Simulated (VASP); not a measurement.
# PbSeS in VASP: a series of runs

Aim: see how the results for PbSeS move with the level of theory and the settings. Levels: LDA, PBEsol, PBE. Tasks: relaxation of cell and atoms, single point.

Everything below comes from runs of VASP 6.6.1. Logs are shortened: lines on timing, memory, paths and dates and some standing lists are left out, and cuts for length are marked.

## Step 1: The cell of the first run

The cell holds a slab with vacuum, 3 atoms: a = 3.932 Å, b = 3.932 Å, c = 30.132 Å, α = 90.00°, β = 90.00°, γ = 120.00°.

## Step 2: Relaxation of cell and atoms, LDA

Contents of INCAR:

```
SYSTEM = PbSeS
ALGO = Normal
DIPOL = 0.5 0.5 0.299
EDIFF = 1E-7
EDIFFG = -0.005
ENCUT = 600
GGA = CA
IBRION = 2
IDIPOL = 3
ISIF = 3
ISMEAR = -1
LASPH = .TRUE.
LCHARG = .FALSE.
LDIPOL = .TRUE.
LREAL = .FALSE.
LWAVE = .FALSE.
NELM = 80
NSW = 80
PREC = Accurate
SIGMA = 0.02
```

Contents of KPOINTS:

```
k-points
0
G
  12 12 1
  0 0 0
```

Contents of POSCAR:

```
PbSeS
1.0
    3.9320808108      0.0000000000      0.0000000000
   -1.9660404054      3.4052818718      0.0000000000
    0.0000000000      0.0000000000     30.1315814032
Pb S Se
1 1 1
Direct
    0.0000000000      0.0000000000      0.3004956753
    0.3333333333      0.6666666667      0.3511230918
    0.6666666667      0.3333333333      0.2444510289
```

Potentials or basis: VASP PAW LDA potentials, release 64 (Pb_d, S, Se).

Command:

```console
cat potpaw_LDA.64/Pb_d/POTCAR potpaw_LDA.64/S/POTCAR potpaw_LDA.64/Se/POTCAR > POTCAR
mpirun -np 1 vasp_std > vasp.out
```

OUTCAR:

```text
SYSTEM = PbSeS
   EDIFF = 1E-7
   EDIFFG = -0.005
   ENCUT = 600
   GGA = CA
   IBRION = 2
   ISIF = 3
   ISMEAR = -1
   LASPH = .TRUE.
   LREAL = .FALSE.
   NELM = 80
   NSW = 80
   PREC = Accurate

 ion  position               nearest neighbor table
   1  0.000  0.000  0.300-   2 2.74   2 2.74   2 2.74   3 2.83   3 2.83   3 2.83
   2  0.333  0.667  0.351-   1 2.74   1 2.74   1 2.74
   3  0.667  0.333  0.244-   1 2.83   1 2.83   1 2.83

  LATTYP: Found a hexagonal cell.
 ALAT       =     3.9320808108
 C/A-ratio  =     7.6630117368

  Lattice vectors:

 A1 = (   3.9320808108,   0.0000000000,   0.0000000000)
 A2 = (  -1.9660404054,   3.4052818718,   0.0000000000)
 A3 = (   0.0000000000,   0.0000000000,  30.1315814032)

Analysis of symmetry for initial positions (statically):
=====================================================================
 Subroutine PRICEL returns:
 Original cell was already a primitive cell.

 Routine SETGRP: Setting up the symmetry group for a
 hexagonal supercell.

 Subroutine GETGRP returns: Found  6 space group operations
 (whereof  6 operations were pure point group operations)
 out of a pool of 24 trial point group operations.

The static configuration has the point symmetry C_3v.

Analysis of symmetry for dynamics (positions and initial velocities):
=====================================================================
 Subroutine PRICEL returns:
 Original cell was already a primitive cell.

 Routine SETGRP: Setting up the symmetry group for a
 hexagonal supercell.

 Subroutine GETGRP returns: Found  6 space group operations
 (whereof  6 operations were pure point group operations)
 out of a pool of 24 trial point group operations.

The dynamic configuration has the point symmetry C_3v.

 Subroutine INISYM returns: Found  6 space group operations
 (whereof  6 operations are pure point group operations),
 and found     1 'primitive' translations

----------------------------------------------------------------------------------------

                                     Primitive cell

  volume of cell :     403.4572

  direct lattice vectors                    reciprocal lattice vectors
     3.932080811  0.000000000  0.000000000     0.254318273  0.146830723  0.000000000
    -1.966040405  3.405281872  0.000000000     0.000000000  0.293661446  0.000000000
     0.000000000  0.000000000 30.131581403     0.000000000  0.000000000  0.033187770

  length of vectors
     3.932080811  3.932080811 30.131581403     0.293661446  0.293661446  0.033187770

  position of ions in fractional coordinates (direct lattice)
     0.000000000  0.000000000  0.300495675
     0.333333333  0.666666667  0.351123092
     0.666666667  0.333333333  0.244451029

  ion indices of the primitive-cell ions
   primitive index   ion index
                 1           1
                 2           2
                 3           3

----------------------------------------------------------------------------------------

 KPOINTS: k-points

Automatic generation of k-mesh.
 Grid dimensions read from file:
 generate k-points for:   12   12    1

 Generating k-lattice:

  Cartesian coordinates                     Fractional coordinates (reciprocal lattice)
     0.021193189  0.012235894  0.000000000     0.083333333 -0.000000000  0.000000000
     0.000000000  0.024471787  0.000000000     0.000000000  0.083333333  0.000000000
     0.000000000  0.000000000  0.033187770     0.000000000  0.000000000  1.000000000

  Length of vectors
     0.024471787  0.024471787  0.033187770

  Shift w.r.t. Gamma in fractional coordinates (k-lattice)
     0.000000000  0.000000000  0.000000000

 Subroutine IBZKPT returns following result:
 ===========================================

 Found     19 irreducible k-points:

 Following reciprocal coordinates:
            Coordinates               Weight
  0.000000  0.000000  0.000000      1.000000
  0.083333  0.000000  0.000000      6.000000
  0.166667  0.000000  0.000000      6.000000
  0.250000  0.000000  0.000000      6.000000
  0.333333  0.000000  0.000000      6.000000
  0.416667  0.000000  0.000000      6.000000
[... 11 lines left out ...]
  0.333333  0.250000  0.000000     12.000000
  0.333333  0.333333  0.000000      2.000000
   k-points           NKPTS =     19   k-points in BZ     NKDIM =     19   number of bands    NBANDS=     17
   number of dos      NEDOS =    301   number of ions     NIONS =      3
   total plane-waves  NPLWV = 256000
   dimension x,y,z NGX =    32 NGY =   32 NGZ =  250
   dimension x,y,z NGXF=    64 NGYF=   64 NGZF=  500
   ions per type =               1   1   1
   NGX,Y,Z   is equivalent  to a cutoff of  13.53, 13.53, 13.79 a.u.
   NGXF,Y,Z  is equivalent  to a cutoff of  27.06, 27.06, 27.59 a.u.
 SYSTEM =  PbSeS
   PREC   = accura    normal or accurate (medium, high low for compatibility)
   ISTART =      0    job   : 0-new  1-cont  2-samecut
   ICHARG =      2    charge: 1-file 2-atom 10-const
   ISPIN  =      1    spin polarized calculation?
   LNONCOLLINEAR =      F non collinear calculations
   LSORBIT =      F    spin-orbit coupling
   LASPH  =      T    aspherical Exc in radial PAW
   ENCUT  =  600.0 eV  44.10 Ry    6.64 a.u.   7.85  7.85 60.18*2*pi/ulx,y,z
   NELM   =     80;   NELMIN=  2; NELMDL= -5     # of ELM steps
   EDIFF  = 0.1E-06   stopping-criterion for ELM
   LREAL  =      F    real-space projection
   EDIFFG = -.5E-02   stopping-criterion for IOM
   NSW    =     80    number of steps for IOM
   IBRION =      2    ionic relax: 0-MD 1-quasi-New 2-CG
   NFREE  =      1    steps in history (QN), initial steepest desc. (CG)
   ISIF   =      3    stress and relaxation
   ISYM   =      2    0-nonsym 1-usesym 2-fastsym
   POTIM  = 0.5000    time-step for ionic-motion
   TEBEG  =    0.0;   TEEND  =   0.0 temperature during run
   PSTRESS=    0.0 pullay stress
   NELECT =      26.0000    total number of electrons
   NUPDOWN=      -1.0000    fix difference up-down
   EMIN   =  10.00;   EMAX   =-10.00  energy-range for DOS
   EFERMI =   0.00;   METHOD = LEGACY
   ISMEAR =    -1;   SIGMA  =   0.02  broadening in eV -4-tet -1-fermi 0-gaus
   EFERMI_NEDOS =   21; number of points for ismear=-14 and -15
   IALGO  =     38    algorithm
   IMIX   =      4    mixing-type and parameters
     AMIX     =   0.40;   BMIX     =  1.00
     AMIX_MAG =   1.60;   BMIX_MAG =  1.00
  volume/ion in A,a.u.               =     134.49       907.55
  Fermi-wavevector in a.u.,A,eV,Ry     =   0.656347  1.240316  5.861272  0.430791
  Thomas-Fermi vector in A             =   1.727510
   LORBIT       =      0    0 simple, 1 ext, 2 COOP (PROOUT), +10 PAW based schemes
   GGA     = CA    functional components
   LHFCALC =     F    Hartree Fock is set to
   AEXX    =    0.0000 exact exchange contribution
   IVDW    =     0    specifies the selected vdW correction
   LEPSILON=     F    determine dielectric tensor
   LRPA    =     F    only Hartree local field effects (RPA)
 conjugate gradient relaxation of ions
 non-spin polarized calculation
  energy-cutoff  :      600.00
  volume of cell :      403.46
 maximum number of plane-waves:     13513
 NGX is ok and might be reduce to    32
   NGX = 15   NGY = 15   NGZ =121

--------------------------------------- Ionic step        1  -------------------------------------------

 number of electron      25.9999999 magnetization

 dipolmoment           0.000000      0.000000      0.023321 electrons x Angstroem

 Free energy of the ion-electron system (eV)
  ---------------------------------------------------
  ext. energy  EPLUGINS =         0.00000000
  ---------------------------------------------------
  free energy    TOTEN  =       -12.78555815 eV

  energy without entropy =      -12.78540368  energy(sigma->0) =      -12.78548092

------------------------ aborting loop because EDIFF is reached ----------------------------------------

  FORCE on cell =-STRESS in cart. coord.  units (eV):
  Direction    XX          YY          ZZ          XY          YZ          ZX
  --------------------------------------------------------------------------------------
  -------------------------------------------------------------------------------------
  Total       -2.1277960     -2.1277960     -1.3874746      0.0000000     -0.0000000      0.0000000
  in kB       -8.4497361     -8.4497361     -5.5098298      0.0000000     -0.0000000      0.0000000
  external PRESSURE =      -7.4697673 kB  Pullay stress =       0.0000000 kB
[... 133 lines left out ...]
  energy  without entropy=      -12.8559283944  energy(sigma->0) =      -12.85597397

--------------------------------------- Ionic step        5  -------------------------------------------

 number of electron      26.0000003 magnetization

 dipolmoment           0.000000     -0.000000      0.021617 electrons x Angstroem

 Free energy of the ion-electron system (eV)
  ---------------------------------------------------
  ext. energy  EPLUGINS =         0.00000000
  ---------------------------------------------------
  free energy    TOTEN  =       -12.85676715 eV

  energy without entropy =      -12.85658154  energy(sigma->0) =      -12.85667435

 E-fermi :  -4.0908     XC(G=0):  -2.3331

 val. band max:       -4.1714381615   @ k =   0.0000   0.0000   0.0000
 cond. band min:      -4.0139353651   @ k =   0.5000   0.0000   0.0000
 fundamental gap:      0.1575027964
 Fermi energy:        -4.0908405672

 k-point     1 :       0.0000    0.0000    0.0000
  band No.  band energies     occupation
      1     -20.7478      2.00000
      2     -20.7478      2.00000
      3     -20.6771      2.00000
      4     -20.6208      2.00000
      5     -20.6208      2.00000
      6     -17.9494      2.00000
[... 9 lines left out ...]
     16       0.6514      0.00000
     17       0.6514      0.00000
[... 345 lines left out ...]
      3     -20.6272      2.00000
      4     -20.6252      2.00000
      5     -20.5798      2.00000
      6     -15.7167      2.00000
[... 9 lines left out ...]
     16       0.9410      0.00000
     17       2.3635      0.00000

------------------------ aborting loop because EDIFF is reached ----------------------------------------

 vacuum level on the upper side and lower side of the slab       (xc-potential included)         0.146        -0.159

  FORCE on cell =-STRESS in cart. coord.  units (eV):
  Direction    XX          YY          ZZ          XY          YZ          ZX
  --------------------------------------------------------------------------------------
  -------------------------------------------------------------------------------------
  Total       -0.0019004     -0.0019004     -0.0101726     -0.0000000      0.0000000      0.0000000
  in kB       -0.0080516     -0.0080516     -0.0430984     -0.0000000      0.0000000      0.0000000
  external PRESSURE =      -0.0197338 kB  Pullay stress =       0.0000000 kB

 VOLUME and BASIS-vectors are now :
 -----------------------------------------------------------------------------
  energy-cutoff  :      600.00
  volume of cell :      378.17
      direct lattice vectors                 reciprocal lattice vectors
     3.818552172 -0.000000000 -0.000000000     0.261879360  0.151196119  0.000000000
    -1.909276086  3.306963187  0.000000000     0.000000000  0.302392238  0.000000000
     0.000000000 -0.000000000 29.947029757     0.000000000 -0.000000000  0.033392293
[... 9 lines left out ...]
  FREE ENERGIE OF THE ION-ELECTRON SYSTEM (eV)
  ---------------------------------------------------
  free  energy   TOTEN  =       -12.8567671503 eV

  energy  without entropy=      -12.8565815437  energy(sigma->0) =      -12.85667435

 reached required accuracy - stopping structural energy minimisation

 vacuum level on the upper side and lower side of the slab         2.245         1.935
```

Wall time 11 min (1 thread of Intel Xeon 6975P-C (Granite Rapids), shared host); peak memory 0.58 GiB.

What came out:

```yaml
Free_energy: -12.8568 eV
Relaxed_cell: a = 3.819 Å, b = 3.819 Å, c = 29.947 Å, α = 90.00°, β = 90.00°, γ = 120.00°
Space_group_after_relaxing_to_0.1_Å: P3m1 (No. 156)
Energy_gained_by_relaxing: 23.7 meV/atom
Ionic_steps: 5
Largest_force_after_relaxing: 0.004 eV/Å
Band_gap_on_the_k_mesh: 0.16 eV (least direct gap 0.56 eV)
```

Forces in eV/Å, atoms in the order of the input:
```
Pb   0.000  0.000 -0.004
S    0.000  0.000  0.000
Se   0.000  0.000  0.004
```

Step by step:
| step | energy change (eV) | largest force (eV/Å) | pressure (GPa) | volume (Å³) |
| --- | --- | --- | --- | --- |
| 1 | 0.0000 | 0.4506 | -0.75 | 403.46 |
| 2 | -0.0480 | 0.4610 | 0.49 | 367.92 |
| 3 | -0.0676 | 0.1112 | 0.00 | 379.62 |
| 4 | -0.0705 | 0.0520 | 0.00 | 378.84 |
| 5 | -0.0712 | 0.0038 | 0.00 | 378.17 |

Final structure:
```xyz
3
Lattice="3.8186 0.0000 0.0000 -1.9093 3.3070 0.0000 0.0000 0.0000 29.9470" Properties=species:S:1:pos:R:3 pbc="T T T"
Pb    0.0000    0.0000    8.9974
S     0.0000    2.2046   10.5110
Se    1.9093    1.1023    7.3262
```

Levels at points of the mesh, in eV from the valence-band top:
| k point | band 11 | band 12 | band 13 | band 14 | band 15 | band 16 |
| --- | --- | --- | --- | --- | --- | --- |
| (0.00, 0.00, 0.00) | -0.92 | 0.00 | 0.00 | 0.77 | 3.04 | 4.82 |
| (0.50, 0.00, 0.00) | -2.37 | -0.82 | -0.40 | 0.16 | 3.89 | 5.34 |

Caveat: spin-orbit coupling is left out, which moves the levels of the heavy elements.

## Step 3: Single point, LDA

This run uses another cell than the first one.

Contents of INCAR:

```
ALGO = Normal ; DIPOL = 0.5 0.5 0.299
EDIFF = 1E-6 ; ENCUT = 520
IDIPOL = 3 ; ISIF = 2
ISMEAR = -1 ; LASPH = True
LCHARG = False ; LDIPOL = True
LREAL = False ; LWAVE = False
NBANDS = 20 ; NELM = 100
PREC = Accurate ; SIGMA = 0.02
```

Contents of KPOINTS:

```
k-points
0
Gamma
  12 12 1
```

Contents of POSCAR:

```
PbSeS
1.0
    3.8168821999      0.0000000000      0.0000000000
   -1.9084410999      3.3055169484      0.0000000000
    0.0000000000      0.0000000000     30.1315814032
Pb S Se
1 1 1
Direct
    0.0000000000      0.0000000000      0.3004041126
    0.3333333333      0.6666666667      0.3506600990
    0.6666666667      0.3333333333      0.2450055844
```

Potentials or basis: VASP PAW LDA potentials, release 64 (Pb_d, S, Se).

Command:

```console
cat potpaw_LDA.64/Pb_d/POTCAR potpaw_LDA.64/S/POTCAR potpaw_LDA.64/Se/POTCAR > POTCAR
mpirun -np 1 vasp_std > vasp.out
```

Run time: 5.5 min. Hardware: 1 thread of Intel Xeon 8259CL, shared host; peak memory 0.44 GiB.

The run converged. Its results:

```
Free energy            : -12.8563 eV
Largest force          : 0.017 eV/Å
Band gap on the k mesh : 0.16 eV (least direct gap 0.56 eV)
```

Forces on the atoms (eV/Å):
```
Pb   0.000  0.000  0.016
S    0.000  0.000  0.000
Se   0.000  0.000 -0.017
```

Levels at points of the mesh, in eV from the valence-band top:
```
           k point  band 10  band 11  band 12  band 13  band 14  band 15  band 16  band 17
(0.00, 0.00, 0.00)    -0.92    -0.92     0.00     0.00     0.78     3.05     4.83     4.83
(0.50, 0.00, 0.00)    -2.44    -2.37    -0.82    -0.40     0.16     3.89     5.35     5.77
```

Caveat: spin-orbit coupling is left out, which moves the levels of the heavy elements.

## Step 4: Single point, PBEsol

This run uses another cell than the first one.

Contents of INCAR:

```
SYSTEM = PbSeS
PREC     = Accurate       ! precision mode
ENCUT    = 520            ! plane-wave cutoff, eV
EDIFF    = 1E-6           ! SCF threshold, eV
ISMEAR   = -1             ! smearing method
SIGMA    = 0.02           ! smearing width, eV
LREAL    = .False.        ! projectors in reciprocal space
LASPH    = .True.         ! aspherical terms in the spheres
NELM     = 60             ! most SCF steps
ALGO     = Normal         ! electronic algorithm
ISIF     = 2              ! what is computed and relaxed
LWAVE    = .False.        ! write WAVECAR
LCHARG   = .False.        ! write CHGCAR
LDIPOL   = .True.       
IDIPOL   = 3            
DIPOL    = 0.5 0.5 0.299
GGA      = PS             ! functional
NBANDS   = 20             ! bands
```

Contents of KPOINTS:

```
Automatic mesh
0
Gamma
  12 12 1
  0 0 0
```

Contents of POSCAR:

```
PbSeS
1.0
    3.8544340916      0.0000000000      0.0000000000
   -1.9272170458      3.3380378405      0.0000000000
    0.0000000000      0.0000000000     30.1315814032
Pb S Se
1 1 1
Direct
    0.0000000000      0.0000000000      0.3004290021
    0.3333333333      0.6666666667      0.3508704610
    0.6666666667      0.3333333333      0.2447703329
```

Potentials or basis: VASP PAW PBE potentials, release 64 (Pb_d, S, Se).

Command:

```console
cat potpaw_PBE.64/Pb_d/POTCAR potpaw_PBE.64/S/POTCAR potpaw_PBE.64/Se/POTCAR > POTCAR
mpirun -np 1 vasp_std > vasp.out
```

Wall time 7.5 min (1 thread of Intel Xeon 8259CL, shared host); peak memory 0.57 GiB.

It converged, with:

| Quantity | Value |
| --- | --- |
| Free energy | -12.1005 eV |
| Largest force | 0.015 eV/Å |
| Band gap on the k mesh | 0.19 eV (least direct gap 0.57 eV) |

Forces in eV/Å, atoms in the order of the input:
```
Pb   0.000  0.000  0.012
S    0.000  0.000  0.003
Se   0.000  0.000 -0.015
```

Levels at points of the mesh, in eV from the valence-band top:
```
           k point  band 10  band 11  band 12  band 13  band 14  band 15  band 16  band 17
(0.00, 0.00, 0.00)    -0.89    -0.89     0.00     0.00     0.77     3.09     4.84     4.84
(0.50, 0.00, 0.00)    -2.33    -2.28    -0.76    -0.37     0.19     3.97     5.44     5.77
```

Caveat: the PAW data sets were made with another functional, which shifts forces and pressure a little; spin-orbit coupling is left out, which moves the levels of the heavy elements.

(Part 1 of 2 ends here.)
